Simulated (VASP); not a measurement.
# Cd3SeS2 in VASP: a series of runs

The runs below take Cd3SeS2 through single point, with PBE.

All numbers are computed with VASP 6.6.1; they aren't measurements. Logs are shortened: lines on timing, memory, paths and dates and some standing lists are left out, and cuts for length are marked.

## (1) The cell of the first run

It takes space group P3m1 (No. 156, trigonal). Conventional cell: a = 4.258 Å, b = 4.258 Å, c = 20.819 Å, α = 90.00°, β = 90.00°, γ = 120.00°. Cd (site symmetry 3m) has 4 Se at 2.65 to 2.68 Å within 3.5 Å. Cd (site symmetry 3m) has 4 S at 2.57 to 2.59 Å within 3.4 Å. Within 3.4 Å of Cd (site symmetry 3m) lie 4 S at 2.57 to 2.58 Å. Cd (site symmetry 3m) has 1 S at 2.57 Å and 3 Se at 2.65 Å within 3.4 Å. Cd (site symmetry 3m) has 4 S at 2.57 to 2.58 Å within 3.4 Å. Cd (site symmetry 3m) has 3 S at 2.58 Å and 1 Se at 2.69 Å within 3.4 Å. Within 3.5 Å of Se (site symmetry 3m) lie 4 Cd at 2.65 to 2.68 Å. Within 3.5 Å of Se (site symmetry 3m) lie 4 Cd at 2.65 to 2.69 Å.

## (2) Single point, PBE

File INCAR:

```
PREC = Accurate
ENCUT = 520
EDIFF = 1E-7
ISMEAR = 0
SIGMA = 0.1
LREAL = F
LASPH = T
NELM = 60
ALGO = Normal
ISIF = 2
LWAVE = F
LCHARG = F
GGA = PE
NBANDS = 66
```

File KPOINTS:

```
regular mesh
0
Gamma
  6 6 1
```

File POSCAR:

```
Cd3SeS2
1.0
    4.2575171000      0.0000000000      0.0000000000
   -2.1287586000      3.6871180000      0.0000000000
    0.0000000000      0.0000000000     20.8188328000
Cd Se S
6 2 4
Direct
    0.3333333000      0.6666667000      0.0016690000
    0.3333333000      0.6666667000      0.3394170000
    0.3333333000      0.6666667000      0.6634450000
    0.6666667000      0.3333333000      0.1776180000
    0.6666667000      0.3333333000      0.5014240000
    0.6666667000      0.3333333000      0.8254670000
    0.3333333000      0.6666667000      0.1303450000
    0.6666667000      0.3333333000      0.9545090000
    0.3333333000      0.6666667000      0.4630300000
    0.3333333000      0.6666667000      0.7870790000
    0.6666667000      0.3333333000      0.3009550000
    0.6666667000      0.3333333000      0.6250430000
```

Potentials or basis: VASP PAW PBE potentials, release 64 (Cd, Se, S).

On the command line:

```console
> cat potpaw_PBE.64/Cd/POTCAR potpaw_PBE.64/Se/POTCAR potpaw_PBE.64/S/POTCAR > POTCAR
> mpirun -np 1 vasp_std > vasp.out
```

OUTCAR:

```text
PREC = Accurate
   ENCUT = 520
   EDIFF = 1E-7
   ISMEAR = 0
   LREAL = F
   LASPH = T
   NELM = 60
   ISIF = 2
   GGA = PE

 ion  position               nearest neighbor table
   1  0.333  0.667  0.002-   8 2.65   8 2.65   8 2.65   7 2.68
   2  0.333  0.667  0.339-   9 2.57  11 2.59  11 2.59  11 2.59
   3  0.333  0.667  0.663-  10 2.57  12 2.58  12 2.58  12 2.58
   4  0.667  0.333  0.178-  11 2.57   7 2.65   7 2.65   7 2.65
   5  0.667  0.333  0.501-  12 2.57   9 2.58   9 2.58   9 2.58
   6  0.667  0.333  0.825-  10 2.58  10 2.58  10 2.58   8 2.69
   7  0.333  0.667  0.130-   4 2.65   4 2.65   4 2.65   1 2.68
   8  0.667  0.333  0.955-   1 2.65   1 2.65   1 2.65   6 2.69
   9  0.333  0.667  0.463-   2 2.57   5 2.58   5 2.58   5 2.58
  10  0.333  0.667  0.787-   3 2.57   6 2.58   6 2.58   6 2.58
  11  0.667  0.333  0.301-   4 2.57   2 2.59   2 2.59   2 2.59
  12  0.667  0.333  0.625-   5 2.57   3 2.58   3 2.58   3 2.58

  LATTYP: Found a hexagonal cell.
 ALAT       =     4.2575171000
 C/A-ratio  =     4.8898999842

  Lattice vectors:

 A1 = (   4.2575171000,   0.0000000000,   0.0000000000)
 A2 = (  -2.1287586000,   3.6871180000,   0.0000000000)
 A3 = (   0.0000000000,   0.0000000000,  20.8188328000)

Analysis of symmetry for initial positions (statically):
=====================================================================
 Subroutine PRICEL returns:
 Original cell was already a primitive cell.

 Routine SETGRP: Setting up the symmetry group for a
 hexagonal supercell.

 Subroutine GETGRP returns: Found  6 space group operations
 (whereof  6 operations were pure point group operations)
 out of a pool of 24 trial point group operations.

The static configuration has the point symmetry C_3v.

Analysis of symmetry for dynamics (positions and initial velocities):
=====================================================================
 Subroutine PRICEL returns:
 Original cell was already a primitive cell.

 Routine SETGRP: Setting up the symmetry group for a
 hexagonal supercell.

 Subroutine GETGRP returns: Found  6 space group operations
 (whereof  6 operations were pure point group operations)
 out of a pool of 24 trial point group operations.

The dynamic configuration has the point symmetry C_3v.

 Subroutine INISYM returns: Found  6 space group operations
 (whereof  6 operations are pure point group operations),
 and found     1 'primitive' translations

----------------------------------------------------------------------------------------

                                     Primitive cell

  volume of cell :     326.8134

  direct lattice vectors                    reciprocal lattice vectors
     4.257517100  0.000000000  0.000000000     0.234878681  0.135607272  0.000000000
    -2.128758600  3.687118000  0.000000000     0.000000000  0.271214537  0.000000000
     0.000000000  0.000000000 20.818832800     0.000000000  0.000000000  0.048033432

  length of vectors
     4.257517100  4.257517155 20.818832800     0.271214540  0.271214537  0.048033432

  position of ions in fractional coordinates (direct lattice)
     0.333333300  0.666666700  0.001669000
     0.333333300  0.666666700  0.339417000
     0.333333300  0.666666700  0.663445000
     0.666666700  0.333333300  0.177618000
     0.666666700  0.333333300  0.501424000
     0.666666700  0.333333300  0.825467000
     0.333333300  0.666666700  0.130345000
     0.666666700  0.333333300  0.954509000
     0.333333300  0.666666700  0.463030000
     0.333333300  0.666666700  0.787079000
     0.666666700  0.333333300  0.300955000
     0.666666700  0.333333300  0.625043000

  ion indices of the primitive-cell ions
   primitive index   ion index
                 1           1
                 2           2
                 3           3
                 4           4
                 5           5
                 6           6
                 7           7
                 8           8
                 9           9
                10          10
                11          11
                12          12

----------------------------------------------------------------------------------------

 KPOINTS: regular mesh

Automatic generation of k-mesh.
 Grid dimensions read from file:
 generate k-points for:    6    6    1

 Generating k-lattice:

  Cartesian coordinates                     Fractional coordinates (reciprocal lattice)
     0.039146447  0.022601212  0.000000000     0.166666667  0.000000000  0.000000000
     0.000000000  0.045202423  0.000000000     0.000000000  0.166666667  0.000000000
     0.000000000  0.000000000  0.048033432     0.000000000  0.000000000  1.000000000

  Length of vectors
     0.045202423  0.045202423  0.048033432

  Shift w.r.t. Gamma in fractional coordinates (k-lattice)
     0.000000000  0.000000000  0.000000000

 Subroutine IBZKPT returns following result:
 ===========================================

 Found      7 irreducible k-points:

 Following reciprocal coordinates:
            Coordinates               Weight
  0.000000  0.000000  0.000000      1.000000
  0.166667  0.000000  0.000000      6.000000
  0.333333  0.000000  0.000000      6.000000
  0.500000  0.000000  0.000000      3.000000
  0.166667  0.166667  0.000000      6.000000
  0.333333  0.166667  0.000000     12.000000
  0.333333  0.333333  0.000000      2.000000
   k-points           NKPTS =      7   k-points in BZ     NKDIM =      7   number of bands    NBANDS=     66
   number of dos      NEDOS =    301   number of ions     NIONS =     12
   total plane-waves  NPLWV = 163840
   dimension x,y,z NGX =    32 NGY =   32 NGZ =  160
   dimension x,y,z NGXF=    64 NGYF=   64 NGZF=  320
   ions per type =               6   2   4
   NGX,Y,Z   is equivalent  to a cutoff of  12.50, 12.50, 12.78 a.u.
   NGXF,Y,Z  is equivalent  to a cutoff of  24.99, 24.99, 25.55 a.u.
 SYSTEM =  unknown system
   PREC   = accura    normal or accurate (medium, high low for compatibility)
   ISTART =      0    job   : 0-new  1-cont  2-samecut
   ICHARG =      2    charge: 1-file 2-atom 10-const
   ISPIN  =      1    spin polarized calculation?
   LNONCOLLINEAR =      F non collinear calculations
   LSORBIT =      F    spin-orbit coupling
   LASPH  =      T    aspherical Exc in radial PAW
   ENCUT  =  520.0 eV  38.22 Ry    6.18 a.u.   7.92  7.92 38.71*2*pi/ulx,y,z
   NELM   =     60;   NELMIN=  2; NELMDL= -5     # of ELM steps
   EDIFF  = 0.1E-06   stopping-criterion for ELM
   LREAL  =      F    real-space projection
   EDIFFG = 0.1E-05   stopping-criterion for IOM
   NSW    =      0    number of steps for IOM
   IBRION =     -1    ionic relax: 0-MD 1-quasi-New 2-CG
   NFREE  =      0    steps in history (QN), initial steepest desc. (CG)
   ISIF   =      2    stress and relaxation
   ISYM   =      2    0-nonsym 1-usesym 2-fastsym
   POTIM  = 0.5000    time-step for ionic-motion
   TEBEG  =    0.0;   TEEND  =   0.0 temperature during run
   PSTRESS=    0.0 pullay stress
   NELECT =     108.0000    total number of electrons
   NUPDOWN=      -1.0000    fix difference up-down
   EMIN   =  10.00;   EMAX   =-10.00  energy-range for DOS
   EFERMI =   0.00;   METHOD = LEGACY
   ISMEAR =     0;   SIGMA  =   0.10  broadening in eV -4-tet -1-fermi 0-gaus
   EFERMI_NEDOS =   21; number of points for ismear=-14 and -15
   IALGO  =     38    algorithm
   IMIX   =      4    mixing-type and parameters
     AMIX     =   0.40;   BMIX     =  1.00
     AMIX_MAG =   1.60;   BMIX_MAG =  1.00
  volume/ion in A,a.u.               =      27.23       183.79
  Fermi-wavevector in a.u.,A,eV,Ry     =   1.131834  2.138856 17.429725  1.281049
  Thomas-Fermi vector in A             =   2.268534
   LORBIT       =      0    0 simple, 1 ext, 2 COOP (PROOUT), +10 PAW based schemes
   GGA     = PE    functional components
   LHFCALC =     F    Hartree Fock is set to
   AEXX    =    0.0000 exact exchange contribution
   IVDW    =     0    specifies the selected vdW correction
   LEPSILON=     F    determine dielectric tensor
   LRPA    =     F    only Hartree local field effects (RPA)
 non-spin polarized calculation
 Gauss-broadening in eV      SIGMA  =   0.10
  energy-cutoff  :      520.00
  volume of cell :      326.81
 maximum number of plane-waves:      8886
 NGX is ok and might be reduce to    32

 number of electron     108.0000001 magnetization

 Free energy of the ion-electron system (eV)
  ---------------------------------------------------
  ext. energy  EPLUGINS =         0.00000000
  ---------------------------------------------------
  free energy    TOTEN  =       -35.50259748 eV

  energy without entropy =      -35.50259734  energy(sigma->0) =      -35.50259741

 E-fermi :   1.3600     XC(G=0):  -8.8215

 val. band max:        1.0331612389   @ k =   0.0000   0.0000   0.0000
 cond. band min:       1.6764706829   @ k =   0.0000   0.0000   0.0000
 fundamental gap:      0.6433094440
 Fermi energy:         1.3599721533

 k-point     1 :       0.0000    0.0000    0.0000
  band No.  band energies     occupation
      1     -11.3931      2.00000
      2     -11.2942      2.00000
      3     -11.2781      2.00000
      4     -11.1171      2.00000
      5     -11.0956      2.00000
      6     -10.9974      2.00000
[... 58 lines left out ...]
     65       7.1557      0.00000
     66       7.1624      0.00000

 k-point     2 :       0.1667    0.0000    0.0000
  band No.  band energies     occupation
      1     -11.3126      2.00000
      2     -11.2229      2.00000
      3     -11.2070      2.00000
      4     -11.0677      2.00000
      5     -11.0487      2.00000
      6     -10.9615      2.00000
[... 58 lines left out ...]
     65       6.4993      0.00000
     66       7.2345      0.00000

 k-point     3 :       0.3333    0.0000    0.0000
  band No.  band energies     occupation
      1     -11.1402      2.00000
      2     -11.0740      2.00000
      3     -11.0574      2.00000
      4     -10.9761      2.00000
      5     -10.9592      2.00000
      6     -10.8988      2.00000
[... 58 lines left out ...]
     65       6.3051      0.00000
     66       6.7757      0.00000

 k-point     4 :       0.5000    0.0000    0.0000
  band No.  band energies     occupation
      1     -11.0408      2.00000
      2     -10.9940      2.00000
      3     -10.9755      2.00000
      4     -10.9387      2.00000
      5     -10.9196      2.00000
      6     -10.8787      2.00000
[... 58 lines left out ...]
     65       6.2321      0.00000
     66       6.9016      0.00000

 k-point     5 :       0.1667    0.1667    0.0000
  band No.  band energies     occupation
      1     -11.1856      2.00000
      2     -11.1125      2.00000
      3     -11.0963      2.00000
      4     -10.9977      2.00000
      5     -10.9809      2.00000
      6     -10.9129      2.00000
[... 58 lines left out ...]
     65       6.2651      0.00000
     66       6.4749      0.00000

 k-point     6 :       0.3333    0.1667    0.0000
  band No.  band energies     occupation
      1     -11.0421      2.00000
      2     -10.9950      2.00000
      3     -10.9765      2.00000
      4     -10.9393      2.00000
      5     -10.9202      2.00000
      6     -10.8791      2.00000
[... 58 lines left out ...]
     65       6.4877      0.00000
     66       6.8498      0.00000

 k-point     7 :       0.3333    0.3333    0.0000
  band No.  band energies     occupation
      1     -10.9738      2.00000
      2     -10.9637      2.00000
      3     -10.9407      2.00000
      4     -10.9112      2.00000
      5     -10.9064      2.00000
      6     -10.8834      2.00000
[... 58 lines left out ...]
     65       6.9557      0.00000
     66       7.3360      0.00000

------------------------ aborting loop because EDIFF is reached ----------------------------------------

  FORCE on cell =-STRESS in cart. coord.  units (eV):
  Direction    XX          YY          ZZ          XY          YZ          ZX
  --------------------------------------------------------------------------------------
  -------------------------------------------------------------------------------------
  Total        0.5557896      0.5557896      0.5889990     -0.0000000      0.0000000     -0.0000000
  in kB        2.7247157      2.7247158      2.8875224     -0.0000000      0.0000000     -0.0000000
  external PRESSURE =       2.7789846 kB  Pullay stress =       0.0000000 kB

 VOLUME and BASIS-vectors are now :
 -----------------------------------------------------------------------------
  energy-cutoff  :      520.00
  volume of cell :      326.81
      direct lattice vectors                 reciprocal lattice vectors
     4.257517100  0.000000000  0.000000000     0.234878681  0.135607272  0.000000000
    -2.128758600  3.687118000  0.000000000     0.000000000  0.271214537  0.000000000
     0.000000000  0.000000000 20.818832800     0.000000000  0.000000000  0.048033432

 POSITION                                       TOTAL-FORCE (eV/Angst)
 -----------------------------------------------------------------------------------
     -0.00000      2.45808      0.03475         0.000000     -0.000000      0.003562
     -0.00000      2.45808      7.06627        -0.000000      0.000000     -0.002655
     -0.00000      2.45808     13.81215        -0.000000     -0.000000     -0.003064
      2.12876      1.22904      3.69780        -0.000000      0.000000     -0.000180
      2.12876      1.22904     10.43906         0.000000      0.000000     -0.002983
      2.12876      1.22904     17.18526        -0.000000     -0.000000      0.000820
     -0.00000      2.45808      2.71363        -0.000000      0.000000     -0.004097
      2.12876      1.22904     19.87176         0.000000     -0.000000     -0.003974
     -0.00000      2.45808      9.63974         0.000000      0.000000      0.002798
     -0.00000      2.45808     16.38607         0.000000     -0.000000      0.002504
      2.12876      1.22904      6.26553         0.000000     -0.000000      0.004857
      2.12876      1.22904     13.01267        -0.000000      0.000000      0.002411
 -----------------------------------------------------------------------------------
    total drift:                                0.000000      0.000000      0.001309

  FREE ENERGIE OF THE ION-ELECTRON SYSTEM (eV)
  ---------------------------------------------------
  free  energy   TOTEN  =       -35.5025974789 eV

  energy  without entropy=      -35.5025973369  energy(sigma->0) =      -35.50259741
```

Run time: 2 min. Hardware: 1 thread of Intel Xeon 6975P-C (Granite Rapids), shared host; peak memory 0.47 GiB.

Results:

```yaml
Free_energy: -35.5026 eV
Pressure: 0.3 GPa
Largest_force: 0.005 eV/Å
Band_gap_on_the_k_mesh: 0.64 eV
```

Forces in eV/Å, atoms in the order of the input:
```
Cd   0.000  0.000  0.004
Cd   0.000  0.000 -0.003
Cd   0.000  0.000 -0.003
Cd   0.000  0.000  0.000
Cd   0.000  0.000 -0.003
Cd   0.000  0.000  0.001
Se   0.000  0.000 -0.004
Se   0.000  0.000 -0.004
S    0.000  0.000  0.003
S    0.000  0.000  0.003
S    0.000  0.000  0.005
S    0.000  0.000  0.002
```

Caveat: semilocal functionals underestimate gaps, and a narrow one can read as zero.

[end of part 1 of 3]
